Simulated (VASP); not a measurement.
# TeOs (P4/mmm) in VASP: further runs

TeOs is run at these levels: PBE; tasks: single point, relaxation of cell and atoms.

Program: VASP 6.6.1. These are calculated values, not measurements. Logs are shortened: lines on timing, memory, paths and dates and some standing lists are left out, and cuts for length are marked.

## Step 1: The cell of the first run

Symmetry: P4/mmm, No. 123, tetragonal system. Conventional cell: a = 3.293 Å, b = 3.293 Å, c = 3.418 Å, α = 90.00°, β = 90.00°, γ = 90.00°. Te (site symmetry 4/mmm) has 8 Os at 2.89 Å and 6 Te at 3.29 to 3.42 Å within 3.8 Å. Within 3.8 Å of Os (site symmetry 4/mmm) lie 8 Te at 2.89 Å and 6 Os at 3.29 to 3.42 Å.

## Step 2: Single point, PBE

INCAR reads:

```
ALGO     = Fast           # electronic algorithm
EDIFF    = 1E-6           # SCF threshold, eV
ENCUT    = 520            # plane-wave cutoff, eV
GGA      = PE             # functional
ISIF     = 2              # what is computed and relaxed
ISMEAR   = 0              # smearing method
LASPH    = True           # aspherical terms in the spheres
LCHARG   = False          # write CHGCAR
LREAL    = False          # projectors in reciprocal space
LWAVE    = False          # write WAVECAR
NBANDS   = 38             # bands
NELM     = 100            # most SCF steps
PREC     = Accurate       # precision mode
SIGMA    = 0.2            # smearing width, eV
```

KPOINTS reads:

```
k-points
0
Gamma
  6 4 4
```

POSCAR reads:

```
TeOs
1.0
    3.2927791212      0.0000000000      0.0000000000
    0.0000000000      6.5855582423      0.0000000000
    0.0000000000      0.0000000000      6.8354757753
Te Os
4 4
Direct
    0.5000000000      0.2500000000      0.2500000000
    0.5000000000      0.2500000000      0.7500000000
    0.5000000000      0.7500000000      0.2500000000
    0.5000000000      0.7500000000      0.7500000000
    0.0000000000      0.0000000000      0.0000000000
    0.0000000000      0.0000000000      0.5000000000
    0.0000000000      0.5000000000      0.0000000000
    0.0000000000      0.5000000000      0.5000000000
```

Potentials or basis: VASP PAW PBE potentials, release 64 (Te, Os).

Started as:

```bash
$ cat potpaw_PBE.64/Te/POTCAR potpaw_PBE.64/Os/POTCAR > POTCAR
$ mpirun -np 1 vasp_std > vasp.out
```

OUTCAR:

```text
EDIFF = 1E-6
   ENCUT = 520
   GGA = PE
   ISIF = 2
   ISMEAR = 0
   LASPH = True
   LREAL = False
   NELM = 100
   PREC = Accurate

 ion  position               nearest neighbor table
   1  0.500  0.250  0.250-   5 2.89   6 2.89   7 2.89   8 2.89   5 2.89   6 2.89   7 2.89   8 2.89
                             3 3.29   3 3.29   2 3.42   2 3.42
   2  0.500  0.250  0.750-   5 2.89   6 2.89   7 2.89   8 2.89   5 2.89   6 2.89   7 2.89   8 2.89
                             4 3.29   4 3.29   1 3.42   1 3.42
   3  0.500  0.750  0.250-   5 2.89   6 2.89   7 2.89   8 2.89   5 2.89   6 2.89   7 2.89   8 2.89
                             1 3.29   1 3.29   4 3.42   4 3.42
   4  0.500  0.750  0.750-   5 2.89   6 2.89   7 2.89   8 2.89   5 2.89   6 2.89   7 2.89   8 2.89
                             2 3.29   2 3.29   3 3.42   3 3.42
   5  0.000  0.000  0.000-   1 2.89   2 2.89   3 2.89   4 2.89   1 2.89   2 2.89   3 2.89   4 2.89
                             7 3.29   7 3.29
   6  0.000  0.000  0.500-   1 2.89   2 2.89   3 2.89   4 2.89   1 2.89   2 2.89   3 2.89   4 2.89
                             8 3.29   8 3.29
   7  0.000  0.500  0.000-   1 2.89   2 2.89   3 2.89   4 2.89   1 2.89   2 2.89   3 2.89   4 2.89
                             5 3.29   5 3.29
   8  0.000  0.500  0.500-   1 2.89   2 2.89   3 2.89   4 2.89   1 2.89   2 2.89   3 2.89   4 2.89
                             6 3.29   6 3.29

  LATTYP: Found a simple orthorhombic cell.
 ALAT       =     3.2927791212
 B/A-ratio  =     2.0000000000
 C/A-ratio  =     2.0758986630

  Lattice vectors:

 A1 = (   3.2927791212,   0.0000000000,   0.0000000000)
 A2 = (   0.0000000000,   6.5855582423,   0.0000000000)
 A3 = (   0.0000000000,   0.0000000000,   6.8354757753)

Analysis of symmetry for initial positions (statically):
=====================================================================
 Subroutine PRICEL returns following result:

  LATTYP: Found a simple tetragonal cell.
 ALAT       =     3.2927791212
 C/A-ratio  =     1.0379493315

  Lattice vectors:

 A1 = (   3.2927791212,   0.0000000000,   0.0000000000)
 A2 = (   0.0000000000,   3.2927791212,   0.0000000000)
 A3 = (   0.0000000000,   0.0000000000,   3.4177378876)

   4 primitive cells build up your supercell.

 Routine SETGRP: Setting up the symmetry group for a
 simple orthorhombic supercell.

 Subroutine GETGRP returns: Found  8 space group operations
 (whereof  8 operations were pure point group operations)
 out of a pool of  8 trial point group operations.

The static configuration has the point symmetry D_2h.

Analysis of symmetry for dynamics (positions and initial velocities):
=====================================================================
 Subroutine PRICEL returns following result:

  LATTYP: Found a simple tetragonal cell.
 ALAT       =     3.2927791212
 C/A-ratio  =     1.0379493315

  Lattice vectors:

 A1 = (   3.2927791212,   0.0000000000,   0.0000000000)
 A2 = (   0.0000000000,   3.2927791212,   0.0000000000)
 A3 = (   0.0000000000,   0.0000000000,   3.4177378876)

   4 primitive cells build up your supercell.

 Routine SETGRP: Setting up the symmetry group for a
 simple orthorhombic supercell.

 Subroutine GETGRP returns: Found  8 space group operations
 (whereof  8 operations were pure point group operations)
 out of a pool of  8 trial point group operations.

The dynamic configuration has the point symmetry D_2h.

 Subroutine INISYM returns: Found  8 space group operations
 (whereof  8 operations are pure point group operations),
 and found     4 'primitive' translations

----------------------------------------------------------------------------------------

                                     Primitive cell

  volume of cell :      37.0565

  direct lattice vectors                    reciprocal lattice vectors
     3.292779121  0.000000000  0.000000000     0.303694831  0.000000000  0.000000000
     0.000000000  3.292779121  0.000000000     0.000000000  0.303694831  0.000000000
     0.000000000  0.000000000  3.417737888     0.000000000  0.000000000  0.292591191

  length of vectors
     3.292779121  3.292779121  3.417737888     0.303694831  0.303694831  0.292591191

  position of ions in fractional coordinates (direct lattice)
     0.500000000  0.500000000  0.500000000
     0.000000000  0.000000000  0.000000000

  ion indices of the primitive-cell ions
   primitive index   ion index
                 1           1
                 2           5

----------------------------------------------------------------------------------------

 KPOINTS: k-points

Automatic generation of k-mesh.
 Grid dimensions read from file:
 generate k-points for:    6    4    4

 Generating k-lattice:

  Cartesian coordinates                     Fractional coordinates (reciprocal lattice)
     0.050615805  0.000000000  0.000000000     0.166666667  0.000000000  0.000000000
     0.000000000  0.037961854  0.000000000     0.000000000  0.250000000  0.000000000
     0.000000000  0.000000000  0.036573899     0.000000000  0.000000000  0.250000000

  Length of vectors
     0.050615805  0.037961854  0.036573899

  Shift w.r.t. Gamma in fractional coordinates (k-lattice)
     0.000000000  0.000000000  0.000000000

 Subroutine IBZKPT returns following result:
 ===========================================

 Found     36 irreducible k-points:

 Following reciprocal coordinates:
            Coordinates               Weight
  0.000000  0.000000  0.000000      1.000000
  0.166667  0.000000  0.000000      2.000000
  0.333333  0.000000  0.000000      2.000000
  0.500000  0.000000  0.000000      1.000000
  0.000000  0.250000  0.000000      2.000000
  0.166667  0.250000  0.000000      4.000000
[... 16 lines left out ...]
  0.333333  0.500000  0.250000      4.000000
  0.500000  0.500000  0.250000      2.000000
 [... further k-points ...]
   k-points           NKPTS =     36   k-points in BZ     NKDIM =     36   number of bands    NBANDS=     38
   number of dos      NEDOS =    301   number of ions     NIONS =      8
   total plane-waves  NPLWV =  64800
   dimension x,y,z NGX =    24 NGY =   50 NGZ =   54
   dimension x,y,z NGXF=    48 NGYF=  100 NGZF=  108
   ions per type =               4   4
   NGX,Y,Z   is equivalent  to a cutoff of  12.12, 12.62, 13.13 a.u.
   NGXF,Y,Z  is equivalent  to a cutoff of  24.23, 25.24, 26.27 a.u.
 SYSTEM =  unknown system
   PREC   = accura    normal or accurate (medium, high low for compatibility)
   ISTART =      0    job   : 0-new  1-cont  2-samecut
   ICHARG =      2    charge: 1-file 2-atom 10-const
   ISPIN  =      1    spin polarized calculation?
   LNONCOLLINEAR =      F non collinear calculations
   LSORBIT =      F    spin-orbit coupling
   LASPH  =      T    aspherical Exc in radial PAW
   ENCUT  =  520.0 eV  38.22 Ry    6.18 a.u.   6.12 12.24 12.71*2*pi/ulx,y,z
   NELM   =    100;   NELMIN=  2; NELMDL= -5     # of ELM steps
   EDIFF  = 0.1E-05   stopping-criterion for ELM
   LREAL  =      F    real-space projection
   EDIFFG = 0.1E-04   stopping-criterion for IOM
   NSW    =      0    number of steps for IOM
   IBRION =     -1    ionic relax: 0-MD 1-quasi-New 2-CG
   NFREE  =      0    steps in history (QN), initial steepest desc. (CG)
   ISIF   =      2    stress and relaxation
   ISYM   =      2    0-nonsym 1-usesym 2-fastsym
   POTIM  = 0.5000    time-step for ionic-motion
   TEBEG  =    0.0;   TEEND  =   0.0 temperature during run
   PSTRESS=    0.0 pullay stress
   NELECT =      56.0000    total number of electrons
   NUPDOWN=      -1.0000    fix difference up-down
   EMIN   =  10.00;   EMAX   =-10.00  energy-range for DOS
   EFERMI =   0.00;   METHOD = LEGACY
   ISMEAR =     0;   SIGMA  =   0.20  broadening in eV -4-tet -1-fermi 0-gaus
   EFERMI_NEDOS =   21; number of points for ismear=-14 and -15
   IALGO  =     68    algorithm
   IMIX   =      4    mixing-type and parameters
     AMIX     =   0.40;   BMIX     =  1.00
     AMIX_MAG =   1.60;   BMIX_MAG =  1.00
  volume/ion in A,a.u.               =      18.53       125.03
  Fermi-wavevector in a.u.,A,eV,Ry     =   1.183485  2.236463 19.056829  1.400637
  Thomas-Fermi vector in A             =   2.319719
   LORBIT       =      0    0 simple, 1 ext, 2 COOP (PROOUT), +10 PAW based schemes
   GGA     = PE    functional components
   LHFCALC =     F    Hartree Fock is set to
   AEXX    =    0.0000 exact exchange contribution
   IVDW    =     0    specifies the selected vdW correction
   LEPSILON=     F    determine dielectric tensor
   LRPA    =     F    only Hartree local field effects (RPA)
 non-spin polarized calculation
 RMM-DIIS sequential band-by-band and
 Gauss-broadening in eV      SIGMA  =   0.20
  energy-cutoff  :      520.00
  volume of cell :      148.23
 maximum number of plane-waves:      4032
   NGX = 13   NGY = 25   NGZ = 25

 number of electron      56.0000001 magnetization

 Free energy of the ion-electron system (eV)
  ---------------------------------------------------
  ext. energy  EPLUGINS =         0.00000000
  ---------------------------------------------------
  free energy    TOTEN  =       -49.93707407 eV

  energy without entropy =      -49.77952962  energy(sigma->0) =      -49.85830185

 E-fermi :  10.6698     XC(G=0): -12.2547

 val. band max:       10.6607942900   @ k =   0.1667   0.5000   0.0000
 cond. band min:      10.6739128752   @ k =   0.0000   0.2500   0.0000
 fundamental gap:      0.0131185853
 Fermi energy:        10.6697662766

 k-point     1 :       0.0000    0.0000    0.0000
  band No.  band energies     occupation
      1      -4.6627      2.00000
      2      -2.7562      2.00000
      3      -2.4554      2.00000
      4      -1.7928      2.00000
      5       1.4923      2.00000
      6       1.5089      2.00000
[... 30 lines left out ...]
     37      14.7954      0.00000
     38      15.3248      0.00000
[... 941 lines left out ...]
     37      13.6414      0.00000
     38      13.6484      0.00000

 [... further k-points ...]

------------------------ aborting loop because EDIFF is reached ----------------------------------------

  FORCE on cell =-STRESS in cart. coord.  units (eV):
  Direction    XX          YY          ZZ          XY          YZ          ZX
  --------------------------------------------------------------------------------------
  -------------------------------------------------------------------------------------
  Total       -1.0226086      0.5768482      0.4127198     -0.0000000      0.0000000      0.0000000
  in kB      -11.0534052      6.2351686      4.4610997     -0.0000000      0.0000000      0.0000000
  external PRESSURE =      -0.1190456 kB  Pullay stress =       0.0000000 kB

 VOLUME and BASIS-vectors are now :
 -----------------------------------------------------------------------------
  energy-cutoff  :      520.00
  volume of cell :      148.23
      direct lattice vectors                 reciprocal lattice vectors
     3.292779121  0.000000000  0.000000000     0.303694831  0.000000000  0.000000000
     0.000000000  6.585558242  0.000000000     0.000000000  0.151847416  0.000000000
     0.000000000  0.000000000  6.835475775     0.000000000  0.000000000  0.146295596

 POSITION                                       TOTAL-FORCE (eV/Angst)
 -----------------------------------------------------------------------------------
      1.64639      1.64639      1.70887         0.000000     -0.000000      0.000000
      1.64639      1.64639      5.12661        -0.000000      0.000000      0.000000
      1.64639      4.93917      1.70887        -0.000000     -0.000000      0.000000
      1.64639      4.93917      5.12661        -0.000000     -0.000000     -0.000000
      0.00000      0.00000      0.00000         0.000000      0.000000     -0.000000
      0.00000      0.00000      3.41774        -0.000000      0.000000      0.000000
      0.00000      3.29278      0.00000        -0.000000      0.000000     -0.000000
      0.00000      3.29278      3.41774         0.000000      0.000000      0.000000
 -----------------------------------------------------------------------------------
    total drift:                               -0.000000      0.000000     -0.000000

  FREE ENERGIE OF THE ION-ELECTRON SYSTEM (eV)
  ---------------------------------------------------
  free  energy   TOTEN  =       -49.9370740696 eV

  energy  without entropy=      -49.7795296227  energy(sigma->0) =      -49.85830185
```

It took 2.9 min on 1 thread of AMD EPYC 9R45 (Zen 5), shared host; peak memory 0.31 GiB.

What came out:

| Property | Result |
| --- | --- |
| Free energy | -49.9371 eV |
| Pressure | 0.0 GPa |
| Band gap on the k mesh | zero (bands 28 and 29 overlap by 0.61 eV) |

Caveat: spin-orbit coupling is left out, which moves the levels of the heavy elements.

## Step 3: Single point, PBE

INCAR reads:

```
ALGO = Fast ; EDIFF = 1E-6
ENCUT = 520 ; GGA = PE
ISIF = 2 ; ISMEAR = 0
LASPH = T ; LCHARG = F
LREAL = F ; LWAVE = F
NBANDS = 14 ; NELM = 100
PREC = Accurate ; SIGMA = 0.1
```

KPOINTS reads:

```
k-points
0
Gamma
  6 6 4
```

POSCAR reads:

```
TeOs
1.0
    3.2814866133      0.0000000000      0.0000000000
    0.0000000000      3.2814866133      0.0000000000
    0.0000000000      0.0000000000      3.4294246616
Te Os
1 1
Direct
    0.5000000000      0.5000000000      0.5000000000
    0.0000000000      0.0000000000      0.0000000000
```

Potentials or basis: VASP PAW PBE potentials, release 64 (Te, Os).

Started as:

```bash
$ cat potpaw_PBE.64/Te/POTCAR potpaw_PBE.64/Os/POTCAR > POTCAR
$ mpirun -np 1 vasp_std > vasp.out
```

It took 7.4 s on 1 thread of AMD EPYC 9R45 (Zen 5), shared host; peak memory 0.12 GiB.

It converged, with:

| Property | Result |
| --- | --- |
| Free energy | -12.4508 eV |
| Pressure | 0.0 GPa |
| Band gap on the k mesh | zero (bands 7 and 8 overlap by 2.07 eV) |

Levels at points of the mesh, in eV from the Fermi level:
| k point | band 4 | band 5 | band 6 | band 7 | band 8 | band 9 | band 10 | band 11 |
| --- | --- | --- | --- | --- | --- | --- | --- | --- |
| (0.00, 0.00, 0.00) | -1.95 | -1.09 | -1.09 | -1.02 | -1.02 | -0.87 | 1.85 | 7.67 |
| (0.50, 0.00, 0.00) | -3.58 | -3.44 | -0.97 | 0.31 | 3.98 | 4.11 | 4.57 | 5.58 |
| (0.50, 0.50, 0.00) | -4.26 | -2.36 | -2.36 | -0.50 | 0.36 | 0.66 | 1.64 | 7.97 |
| (0.00, 0.00, 0.50) | -3.68 | -3.58 | -0.81 | -0.27 | 4.16 | 4.16 | 4.90 | 5.54 |
| (0.50, 0.00, 0.50) | -4.49 | -2.09 | -1.97 | -0.17 | 0.07 | 1.19 | 1.30 | 8.55 |
| (0.50, 0.50, 0.50) | -7.09 | 0.15 | 0.42 | 1.05 | 1.15 | 1.15 | 3.12 | 3.12 |

Caveat: the k points lie up to 0.46 Å⁻¹ apart, too coarse for converged energies and pressures of a metal; spin-orbit coupling is left out, which moves the levels of the heavy elements.

(Continued in part 2 of 2.)
